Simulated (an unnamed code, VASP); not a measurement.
## CdAu in VASP and in the unnamed code

File POSCAR:

```
CdAu
1.0
    5.5224930000      0.0000000000      0.0000000000
    0.0000000000      5.5224930000      0.0000000000
    0.0000000000      0.0000000000      5.5224930000
Au Cd
4 4
Direct
    0.1500000000      0.1500000000      0.1500000000
    0.3500000000      0.8500000000      0.6500000000
    0.6500000000      0.3500000000      0.8500000000
    0.8500000000      0.6500000000      0.3500000000
    0.8440000000      0.8440000000      0.8440000000
    0.6560000000      0.1560000000      0.3440000000
    0.3440000000      0.6560000000      0.1560000000
    0.1560000000      0.3440000000      0.6560000000
```

INCAR.step1

```
PREC = Accurate
ENCUT = 520
ISMEAR = -1
SIGMA = 0.0471
LREAL = False
LASPH = True
NELM = 100
NBANDS = 56
GGA = PE
ALGO = Normal
EDIFF = 1E-4
LWAVE = True
LCHARG = False
```

File INCAR.step2:

```
PREC = Accurate
ENCUT = 520
EDIFF = 1E-6
ISMEAR = -1
SIGMA = 0.0471
LREAL = False
LASPH = True
NELM = 100
ALGO = Normal
ISIF = 2
LWAVE = False
LCHARG = False
METAGGA = R2SCAN
LMIXTAU = True
NBANDS = 56
ISTART = 1
```

Contents of KPOINTS:

```
regular mesh
0
Gamma
  6 6 6
```

Input for the unnamed code:

```yaml
crystal:
  lattice:
    - [5.522493, 0.0, 0.0]
    - [0.0, 5.522493, 0.0]
    - [0.0, 0.0, 5.522493]
  atoms:
    - { symbol: Au, position: [0.15, 0.15, 0.15] }
    - { symbol: Au, position: [0.35, 0.85, 0.65] }
    - { symbol: Au, position: [0.65, 0.35, 0.85] }
    - { symbol: Au, position: [0.85, 0.65, 0.35] }
    - { symbol: Cd, position: [0.844, 0.844, 0.844] }
    - { symbol: Cd, position: [0.656, 0.156, 0.344] }
    - { symbol: Cd, position: [0.344, 0.656, 0.156] }
    - { symbol: Cd, position: [0.156, 0.344, 0.656] }
  symmetry: { tolerance: 0.0003 }
kpoints:
  mp_grid: { grid: [6, 6, 6], shift: [0, 0, 0] }
  band_path:
    path:
      - [0.0, 0.0, 0.0]
      - [0.0, 0.5, 0.0]
      - [0.5, 0.5, 0.0]
      - [0.0, 0.0, 0.0]
      - [0.5, 0.5, 0.5]
      - [0.0, 0.5, 0.0]
      - [0.5, 0.5, 0.5]
      - [0.5, 0.5, 0.0]
      - [0.5, 0.0, 0.0]
    npoints: 7
magnetization:
  spin_polarized: false
scf:
  occupations: { method: fermi_dirac, width: 0.0471 }
  lower_state_search: "off"
  max_iter: 200
hamiltonian:
  pseudopotentials: { kind: paw }
  xc: r2scan
basis:
  ecutwfc: 500
  fft_grid_basis: typed
output:
  forces: true
  stress: true
  eigenvalues: true
  bader: true
  populations: true
  elf: true
  write_potential: true
  volumetric_format: npy
  dos:
    e_range: [-12, 8]
    de: 0.05
    projected: { site_lists: { Au: [Au], Cd: [Cd] } }
checkpoint:
  read: saved_state
```

Alike in both runs: task single point; functional r2SCAN; k mesh 6 × 6 × 6; occupations fermi-dirac, width 0.0471 eV; no spin polarisation.

|  | VASP | unnamed code |
| --- | --- | --- |
| version | VASP 6.6.1 | unnamed code |
| potentials or method | VASP PAW PBE potentials, release 64 (Au, Cd) | PAW plane waves |
| plane-wave cutoff (eV) | 520 | 500 |
| valence electrons in the cell | 92 | 156 |

```tsv
	VASP	unnamed code	unnamed code less VASP
pressure (GPa)	-6.5	-6.9	-0.39
rms of the force components (eV/Å)	0.050	0.048	-0.0022
```

VASP's potentials were made for PBE, not for r2SCAN. Atom by atom the forces differ by 0.003 eV/Å (rms over components). The functional is the same, so the differences come from potentials, cutoffs and numerics. VASP's potentials hold 92 valence electrons a cell and the unnamed code's 156, so a difference there can come from the potentials and not from the codes.

Neither program's run includes spin-orbit coupling.
